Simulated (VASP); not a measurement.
# Si8O15 (a cell with a defect) in VASP: notebook

Runs on Si8O15 (a cell with a defect). Level: PBE+D3(BJ). Tasks: single point.

All numbers are computed with VASP 6.6.1; they aren't measurements. Logs are shortened: lines on timing, memory, paths and dates and some standing lists are left out, and cuts for length are marked.

## 1. The cell of the first run

The cell holds a defect, 23 atoms: a = 6.758 Å, b = 6.082 Å, c = 6.500 Å, α = 64.87°, β = 54.57°, γ = 60.56°.

## 2. Single point, PBE+D3(BJ)

INCAR reads:

```
  PREC = Accurate
  ENCUT = 520
  EDIFF = 1E-6
  ISMEAR = 0
  SIGMA = 0.02
  LREAL = Auto
  LASPH = T
  NELM = 100
  ALGO = Normal
  ISIF = 2
  LWAVE = F
  LCHARG = T
  GGA = PE
  IVDW = 12
  LELF = T
  LVHAR = T
  NBANDS = 78
```

KPOINTS reads:

```
Automatic mesh
0
Gamma
  2 2 2
```

POSCAR reads:

```
Si8O15
1.0
    0.0000000000      5.0462000000      4.4946000000
    4.0970000000      0.0000000000      4.4946000000
    4.0970000000      5.0462000000      0.0000000000
Si O
8 15
Direct
    0.1950504387      0.0529271344      0.9591297365
    0.3022090390      0.4776848337      0.0205336189
    0.7600028102      0.9753978929      0.0611588560
    0.2119366701      0.0267399641      0.4619424865
    0.7026920436      0.5477673966      0.4454671653
    0.7988816397      0.9498192458      0.5502327434
    0.2994195824      0.4444971176      0.5426913129
    0.7044878380      0.5500698534      0.9543243375
    0.4092866161      0.5191757610      0.2083311953
    0.2690754145      0.1445538294      0.6225923751
    0.3702284806      0.7043011772      0.5187715590
    0.1358757670      0.3234767894      0.2992110310
    0.0976677597      0.9728275013      0.2870314199
    0.2371714884      0.3528690047      0.8746718789
    0.1271914211      0.7931367505      0.9838010088
    0.9059959042      0.0188632601      0.7078089390
    0.7766617976      0.6432216180      0.1175223409
    0.8664634093      0.2212496241      0.0188443471
    0.9651299067      0.6113921420      0.6491509383
    0.6029273517      0.4829281193      0.7803713681
    0.7324712991      0.8389412849      0.3932593497
    0.6373729724      0.2820334264      0.4804271545
    0.5352566246      0.8871613881      0.8549296541
```

Potentials or basis: VASP PAW PBE potentials, release 64 (Si, O).

Run with:

```
$ cat potpaw_PBE.64/Si/POTCAR potpaw_PBE.64/O/POTCAR > POTCAR
$ mpirun -np 1 vasp_std > vasp.out
```

OUTCAR:

```text
PREC = Accurate
   ENCUT = 520
   EDIFF = 1E-6
   ISMEAR = 0
   LREAL = Auto
   LASPH = T
   NELM = 100
   ISIF = 2
   GGA = PE
   IVDW = 12
 IVDW          = 12

 ion  position               nearest neighbor table
   1  0.195  0.053  0.959-  13 1.74  15 1.77  14 1.79  18 1.80  23 1.80  10 1.82   7 2.73   3 2.85
                             2 3.10
   2  0.302  0.478  0.021-  12 1.63  15 1.69  20 1.71  14 1.76   9 1.88   8 2.73   4 3.01   5 3.09
                             1 3.10
   3  0.760  0.975  0.061-  18 1.82  17 1.85  16 1.85  21 1.88  15 1.99   5 2.74   1 2.85   4 2.99
                             8 3.13
   4  0.212  0.027  0.462-  12 1.65  11 1.70  16 1.74  10 1.77  13 1.89   6 2.75   3 2.99   2 3.01
                             5 3.14   7 3.14
   5  0.703  0.548  0.445-  21 1.75  17 1.77  22 1.77  20 1.78  11 1.80  12 2.30   3 2.74   7 2.75
                             2 3.09   4 3.14
   6  0.799  0.950  0.550-  13 1.76  22 1.76  21 1.76  23 1.78  16 1.81  19 1.83   8 2.72   4 2.75

   7  0.299  0.444  0.543-  10 1.75   9 1.76  19 1.77  11 1.79  14 1.82  22 1.85   1 2.73   5 2.75
                             4 3.14
   8  0.704  0.550  0.954-   9 1.74  18 1.74  17 1.75  19 1.77  23 1.83  20 1.87   6 2.72   2 2.73
                             3 3.13
   9  0.409  0.519  0.208-   8 1.74   7 1.76   2 1.88
  10  0.269  0.145  0.623-   7 1.75   4 1.77   1 1.82
  11  0.370  0.704  0.519-   4 1.70   7 1.79   5 1.80
  12  0.136  0.323  0.299-   2 1.63   4 1.65   5 2.30
  13  0.098  0.973  0.287-   1 1.74   6 1.76   4 1.89
  14  0.237  0.353  0.875-   2 1.76   1 1.79   7 1.82
  15  0.127  0.793  0.984-   2 1.69   1 1.77   3 1.99
  16  0.906  0.019  0.708-   4 1.74   6 1.81   3 1.85
  17  0.777  0.643  0.118-   8 1.75   5 1.77   3 1.85
  18  0.866  0.221  0.019-   8 1.74   1 1.80   3 1.82
  19  0.965  0.611  0.649-   7 1.77   8 1.77   6 1.83
  20  0.603  0.483  0.780-   2 1.71   5 1.78   8 1.87
  21  0.732  0.839  0.393-   5 1.75   6 1.76   3 1.88
  22  0.637  0.282  0.480-   6 1.76   5 1.77   7 1.85
  23  0.535  0.887  0.855-   6 1.78   1 1.80   8 1.83

  LATTYP: Found a face centered orthorhombic cell.
 ALAT       =     8.1940000000
 B/A-ratio  =     1.0970466195
 C/A-ratio  =     1.2316817183

  Lattice vectors:

 A1 = (   0.0000000000,   5.0462000000,  -4.4946000000)
 A2 = (   4.0970000000,   5.0462000000,   0.0000000000)
 A3 = (   4.0970000000,   0.0000000000,  -4.4946000000)

Analysis of symmetry for initial positions (statically):
=====================================================================
 Subroutine PRICEL returns:
 Original cell was already a primitive cell.

 Routine SETGRP: Setting up the symmetry group for a
 face centered orthorhombic supercell.

 Subroutine GETGRP returns: Found  1 space group operations
 (whereof  1 operations were pure point group operations)
 out of a pool of  8 trial point group operations.

The static configuration has the point symmetry C_1 .

Analysis of symmetry for dynamics (positions and initial velocities):
=====================================================================
 Subroutine PRICEL returns:
 Original cell was already a primitive cell.

 Routine SETGRP: Setting up the symmetry group for a
 face centered orthorhombic supercell.

 Subroutine GETGRP returns: Found  1 space group operations
 (whereof  1 operations were pure point group operations)
 out of a pool of  8 trial point group operations.

The dynamic configuration has the point symmetry C_1 .

 Subroutine INISYM returns: Found  1 space group operations
 (whereof  1 operations are pure point group operations),
 and found     1 'primitive' translations

----------------------------------------------------------------------------------------

                                     Primitive cell

  volume of cell :     185.8453

  direct lattice vectors                    reciprocal lattice vectors
     0.000000000  5.046200000  4.494600000    -0.122040517  0.099084460  0.111244605
     4.097000000  0.000000000  4.494600000     0.122040517 -0.099084460  0.111244605
     4.097000000  5.046200000  0.000000000     0.122040517  0.099084460 -0.111244605

  length of vectors
     6.757630028  6.081680537  6.499964880     0.192579802  0.192579802  0.192579802

  position of ions in fractional coordinates (direct lattice)
     0.195050439  0.052927134  0.959129737
     0.302209039  0.477684834  0.020533619
     0.760002810  0.975397893  0.061158856
     0.211936670  0.026739964  0.461942486
     0.702692044  0.547767397  0.445467165
     0.798881640  0.949819246  0.550232743
[... 15 lines left out ...]
     0.637372972  0.282033426  0.480427154
     0.535256625  0.887161388  0.854929654

  ion indices of the primitive-cell ions
   primitive index   ion index
                 1           1
                 2           2
                 3           3
                 4           4
                 5           5
                 6           6
[... 15 lines left out ...]
                22          22
                23          23

----------------------------------------------------------------------------------------

 KPOINTS: Automatic mesh

Automatic generation of k-mesh.
 Grid dimensions read from file:
 generate k-points for:    2    2    2

 Generating k-lattice:

  Cartesian coordinates                     Fractional coordinates (reciprocal lattice)
    -0.061020259  0.049542230  0.055622302     0.500000000  0.000000000  0.000000000
     0.061020259 -0.049542230  0.055622302     0.000000000  0.500000000  0.000000000
     0.061020259  0.049542230 -0.055622302     0.000000000  0.000000000  0.500000000

  Length of vectors
     0.096289901  0.096289901  0.096289901

  Shift w.r.t. Gamma in fractional coordinates (k-lattice)
     0.000000000  0.000000000  0.000000000

 Subroutine IBZKPT returns following result:
 ===========================================

 Found      8 irreducible k-points:

 Following reciprocal coordinates:
            Coordinates               Weight
  0.000000  0.000000  0.000000      1.000000
  0.500000  0.000000  0.000000      1.000000
  0.500000  0.500000  0.500000      1.000000
  0.000000  0.500000  0.000000      1.000000
  0.000000  0.000000  0.500000      1.000000
  0.500000  0.500000  0.000000      1.000000
  0.500000  0.000000  0.500000      1.000000
  0.000000  0.500000  0.500000      1.000000
   k-points           NKPTS =      8   k-points in BZ     NKDIM =      8   number of bands    NBANDS=     78
   number of dos      NEDOS =    301   number of ions     NIONS =     23
   total plane-waves  NPLWV = 115200
   dimension x,y,z NGX =    50 NGY =   48 NGZ =   48
   dimension x,y,z NGXF=   100 NGYF=   96 NGZF=   96
   ions per type =               8  15
   NGX,Y,Z   is equivalent  to a cutoff of  12.30, 13.12, 12.28 a.u.
   NGXF,Y,Z  is equivalent  to a cutoff of  24.60, 26.24, 24.55 a.u.
 SYSTEM =  unknown system
   PREC   = accura    normal or accurate (medium, high low for compatibility)
   ISTART =      0    job   : 0-new  1-cont  2-samecut
   ICHARG =      2    charge: 1-file 2-atom 10-const
   ISPIN  =      1    spin polarized calculation?
   LNONCOLLINEAR =      F non collinear calculations
   LSORBIT =      F    spin-orbit coupling
   LASPH  =      T    aspherical Exc in radial PAW
   ENCUT  =  520.0 eV  38.22 Ry    6.18 a.u.  12.56 11.31 12.09*2*pi/ulx,y,z
   NELM   =    100;   NELMIN=  2; NELMDL= -5     # of ELM steps
   EDIFF  = 0.1E-05   stopping-criterion for ELM
   LREAL  =      T    real-space projection
   EDIFFG = 0.1E-04   stopping-criterion for IOM
   NSW    =      0    number of steps for IOM
   IBRION =     -1    ionic relax: 0-MD 1-quasi-New 2-CG
   NFREE  =      0    steps in history (QN), initial steepest desc. (CG)
   ISIF   =      2    stress and relaxation
   ISYM   =      2    0-nonsym 1-usesym 2-fastsym
   POTIM  = 0.5000    time-step for ionic-motion
   TEBEG  =    0.0;   TEEND  =   0.0 temperature during run
   PSTRESS=    0.0 pullay stress
   NELECT =     122.0000    total number of electrons
   NUPDOWN=      -1.0000    fix difference up-down
   EMIN   =  10.00;   EMAX   =-10.00  energy-range for DOS
   EFERMI =   0.00;   METHOD = LEGACY
   ISMEAR =     0;   SIGMA  =   0.02  broadening in eV -4-tet -1-fermi 0-gaus
   EFERMI_NEDOS =   21; number of points for ismear=-14 and -15
   IALGO  =     38    algorithm
   IMIX   =      4    mixing-type and parameters
     AMIX     =   0.40;   BMIX     =  1.00
     AMIX_MAG =   1.60;   BMIX_MAG =  1.00
  volume/ion in A,a.u.               =       8.08        54.53
  Fermi-wavevector in a.u.,A,eV,Ry     =   1.422801  2.688705 27.543142  2.024364
  Thomas-Fermi vector in A             =   2.543467
   LORBIT       =      0    0 simple, 1 ext, 2 COOP (PROOUT), +10 PAW based schemes
   GGA     = PE    functional components
   LHFCALC =     F    Hartree Fock is set to
   AEXX    =    0.0000 exact exchange contribution
   IVDW    =    12    specifies the selected vdW correction
   LEPSILON=     F    determine dielectric tensor
   LRPA    =     F    only Hartree local field effects (RPA)
 non-spin polarized calculation
 Gauss-broadening in eV      SIGMA  =   0.02
  energy-cutoff  :      520.00
  volume of cell :      185.85
 maximum number of plane-waves:      5022
   NGX = 25   NGY = 23   NGZ = 25

 number of electron     122.0000005 magnetization

 Free energy of the ion-electron system (eV)
  ---------------------------------------------------
  ext. energy  EPLUGINS =         0.00000000
  ---------------------------------------------------
  free energy    TOTEN  =      -170.99798164 eV

  energy without entropy =     -170.99798164  energy(sigma->0) =     -170.99798164

 E-fermi :  10.1620     XC(G=0): -12.1385

 val. band max:        9.9979771746   @ k =   0.0000   0.5000   0.0000
 cond. band min:      12.4369266404   @ k =   0.5000   0.0000   0.5000
 fundamental gap:      2.4389494658
 Fermi energy:        10.1620395467

 k-point     1 :       0.0000    0.0000    0.0000
  band No.  band energies     occupation
      1     -14.3778      2.00000
      2     -12.2263      2.00000
      3     -12.1468      2.00000
      4     -11.9912      2.00000
      5     -11.7088      2.00000
      6     -11.6845      2.00000
[... 65 lines left out ...]
     72      17.4006      0.00000
     73      18.0907      0.00000

 k-point     2 :       0.5000    0.0000    0.0000
  band No.  band energies     occupation
      1     -13.7213      2.00000
      2     -13.4955      2.00000
      3     -12.3756      2.00000
      4     -12.1205      2.00000
      5     -11.7865      2.00000
      6     -11.6449      2.00000
[... 65 lines left out ...]
     72      17.5935      0.00000
     73      17.7141      0.00000

 k-point     3 :       0.5000    0.5000    0.5000
  band No.  band energies     occupation
      1     -13.7010      2.00000
      2     -13.4266      2.00000
      3     -12.3539      2.00000
      4     -12.3356      2.00000
      5     -11.8296      2.00000
      6     -11.6671      2.00000
[... 369 lines left out ...]
     72      17.7022      0.00000
     73      17.9136      0.00000

 k-point     8 :       0.0000    0.5000    0.5000
  band No.  band energies     occupation
      1     -13.3205      2.00000
      2     -13.1706      2.00000
      3     -12.6916      2.00000
      4     -12.5945      2.00000
      5     -12.4244      2.00000
      6     -12.1012      2.00000
[... 65 lines left out ...]
     72      17.7943      0.00000
     73      17.8840      0.00000
 [bands above 73 left out]

------------------------ aborting loop because EDIFF is reached ----------------------------------------

 Edisp (eV)   -5.49156

 E8    (eV) :    -1.9021

  FORCE on cell =-STRESS in cart. coord.  units (eV):
  Direction    XX          YY          ZZ          XY          YZ          ZX
  --------------------------------------------------------------------------------------
  -------------------------------------------------------------------------------------
  Total       3.04176     6.68587     6.46610    -0.23623    -2.63201     0.68900
  in kB      26.22309    57.63904    55.74446    -2.03655   -22.69066     5.93992
  external pressure =       46.54 kB  Pullay stress =        0.00 kB

 VOLUME and BASIS-vectors are now :
 -----------------------------------------------------------------------------
  energy-cutoff  :      520.00
  volume of cell :      185.85
      direct lattice vectors                 reciprocal lattice vectors
     0.000000000  5.046200000  4.494600000    -0.122040517  0.099084460  0.111244605
     4.097000000  0.000000000  4.494600000     0.122040517 -0.099084460  0.111244605
     4.097000000  5.046200000  0.000000000     0.122040517  0.099084460 -0.111244605

 POSITION                                       TOTAL-FORCE (eV/Angst)
 -----------------------------------------------------------------------------------
      4.14640      5.82422      1.11456        -0.307703     -0.007224     -0.165083
      2.04120      1.62862      3.50531        -0.191477      0.346957     -0.090450
      4.24677      4.14375      7.79993         0.372433     -0.611024     -0.256694
      2.00213      3.40053      1.07276        -0.542397     -0.209078      0.800777
      4.06928      5.79384      5.62031         0.213528     -0.307826     -0.099508
      6.14571      6.80790      7.85971        -0.055050      0.322524      0.143612
[... 15 lines left out ...]
      3.12380      5.64064      4.13236        -0.105211      0.252408      0.292077
      7.13735      7.01516      6.39320        -0.175702      0.144412      0.007691
 -----------------------------------------------------------------------------------
    total drift:                               -0.013258      0.003336      0.001277

  FREE ENERGIE OF THE ION-ELECTRON SYSTEM (eV)
  ---------------------------------------------------
  free  energy   TOTEN  =      -176.4895397670 eV

  energy  without entropy=     -176.4895397670  energy(sigma->0) =     -176.48953977
```

Run time: 5.5 min. Hardware: 1 thread of Intel Xeon Platinum 8259CL at 2.50GHz (Skylake/Cascade Lake), shared host; peak memory 0.35 GiB.

Results:

```
Free energy                : -176.4895 eV
Pressure                   : 4.7 GPa
Largest force              : 4.519 eV/Å
Band gap on the k mesh     : 2.44 eV
Dispersion energy per atom : -0.239 eV
```

Forces in eV/Å, atoms in the order of the input:
```
Si  -0.308 -0.007 -0.165
Si  -0.191  0.347 -0.090
Si   0.372 -0.611 -0.257
Si  -0.542 -0.209  0.801
Si   0.214 -0.308 -0.100
Si  -0.055  0.323  0.144
Si  -0.019  0.074 -0.016
Si  -0.124  0.182  0.087
O   -0.430  0.094 -0.171
O   -0.236  0.041  0.249
O   -0.116  0.037 -0.120
O    3.618 -2.380 -1.289
O   -0.255  0.192  0.229
O   -0.213  0.313 -0.018
O   -0.194  0.162  0.033
O   -0.236  0.109  0.219
O   -0.118  0.419 -0.082
O   -0.120  0.073  0.035
O   -0.035  0.226  0.059
O   -0.341 -0.001  0.230
O   -0.391  0.526 -0.077
O   -0.105  0.252  0.292
O   -0.176  0.144  0.008
```

Stress tensor (GPa, compression positive):
```
 2.62 -0.20  0.59
-0.20  5.76 -2.27
 0.59 -2.27  5.57
```

Caveat: the k points lie up to 0.61 Å⁻¹ apart.

## 3. Single point, PBE+D3(BJ)

INCAR reads:

```
SYSTEM = Si8O15
  PREC = Accurate
  ENCUT = 520
  EDIFF = 1E-6
  ISMEAR = 0
  SIGMA = 0.02
  LREAL = Auto
  LASPH = .TRUE.
  NELM = 60
  ALGO = Normal
  ISIF = 2
  LWAVE = .FALSE.
  LCHARG = .FALSE.
  GGA = PE
  IVDW = 12
  NBANDS = 78
```

KPOINTS reads:

```
regular mesh
0
G
  2 2 2
  0 0 0
```

POSCAR reads:

```
Si8O15
1.0
    0.0000000000      5.0462000000      4.4946000000
    4.0970000000      0.0000000000      4.4946000000
    4.0970000000      5.0462000000      0.0000000000
Si O
8 15
Direct
    0.2006380560      0.0459756582      0.9510182398
    0.2931975659      0.4543942109      0.0514417667
    0.7852715934      0.9593110169      0.0506191759
    0.2143015193      0.0523873963      0.4359743318
    0.6982941662      0.5510392561      0.4520583763
    0.8015498595      0.9520026257      0.5499261026
    0.2998999465      0.4489575714      0.5496355455
    0.7010862119      0.5480211614      0.9507411037
    0.4043467408      0.5072609662      0.2154537031
    0.2690122050      0.1530146717      0.6146236002
    0.3664708058      0.7124790451      0.5167411160
    0.0329456525      0.3879091510      0.3474298776
    0.1018422058      0.9814673212      0.2815439065
    0.2347634284      0.3432557501      0.8875343402
    0.1311665900      0.7863980431      0.9838789889
    0.9064571036      0.0183448810      0.7093985898
    0.7639840756      0.6540308757      0.1162800836
    0.8642802766      0.2162325610      0.0171835972
    0.9653193299      0.6144906643      0.6532056989
    0.5947733202      0.4817787646      0.7884960707
    0.7297913553      0.8491444788      0.3877178595
    0.6352770626      0.2853964122      0.4828012934
    0.5355806601      0.8850576614      0.8515466832
```

Potentials or basis: VASP PAW PBE potentials, release 64 (Si, O).

Run with:

```
$ cat potpaw_PBE.64/Si/POTCAR potpaw_PBE.64/O/POTCAR > POTCAR
$ mpirun -np 1 vasp_std > vasp.out
```

Run time: 6 min. Hardware: 1 thread of Intel Xeon Platinum 8259CL at 2.50GHz (Skylake/Cascade Lake), shared host; peak memory 0.35 GiB.

It converged, with:

```yaml
Free_energy: -178.2123 eV
Pressure: -1.5 GPa
Largest_force: 0.046 eV/Å
Band_gap_on_the_k_mesh: 3.12 eV
Dispersion_energy_per_atom: -0.239 eV
```

Forces on the atoms (eV/Å):
```
Si   0.003  0.021 -0.002
Si  -0.003 -0.037  0.012
Si   0.017 -0.041  0.001
Si   0.007  0.045 -0.009
Si  -0.002  0.026 -0.008
Si   0.005 -0.032  0.003
Si  -0.003 -0.030  0.002
Si   0.004  0.038  0.005
O   -0.003 -0.004 -0.023
O   -0.002 -0.004 -0.010
O    0.005 -0.010  0.012
O   -0.005  0.003  0.004
O   -0.010 -0.003  0.008
O   -0.001  0.011  0.005
O   -0.004  0.014 -0.005
O   -0.002  0.005 -0.002
O   -0.007 -0.011 -0.007
O    0.000  0.001  0.011
O   -0.006  0.008  0.004
O   -0.001 -0.005  0.001
O    0.007  0.000  0.017
O    0.000  0.005 -0.007
O    0.001  0.000 -0.012
```

Stress tensor (GPa, compression positive):
```
-2.17  0.07  0.60
 0.07 -0.64 -0.80
 0.60 -0.80 -1.77
```

Levels at points of the mesh, in eV from the valence-band top:
| k point | band 59 | band 60 | band 61 | band 62 | band 63 | band 64 |
| --- | --- | --- | --- | --- | --- | --- |
| (0.00, 0.00, 0.00) | -2.00 | -1.76 | -0.71 | 3.56 | 4.56 | 4.80 |
| (0.50, 0.00, 0.00) | -2.08 | -1.96 | -0.07 | 3.12 | 4.75 | 5.77 |
| (0.50, 0.50, 0.50) | -2.00 | -1.98 | -0.21 | 3.69 | 4.22 | 5.72 |
| (0.00, 0.50, 0.00) | -1.99 | -1.96 | -0.13 | 3.49 | 4.37 | 5.82 |
| (0.00, 0.00, 0.50) | -2.06 | -1.97 | -0.21 | 3.41 | 4.25 | 5.97 |
| (0.50, 0.50, 0.00) | -2.04 | -1.95 | -0.29 | 3.49 | 4.61 | 6.41 |
| (0.50, 0.00, 0.50) | -2.03 | -1.81 | 0.00 | 3.38 | 4.32 | 5.89 |
| (0.00, 0.50, 0.50) | -1.99 | -1.91 | -0.16 | 3.39 | 4.54 | 6.30 |

Caveat: the k points lie up to 0.61 Å⁻¹ apart.

(Continued in part 2 of 2.)
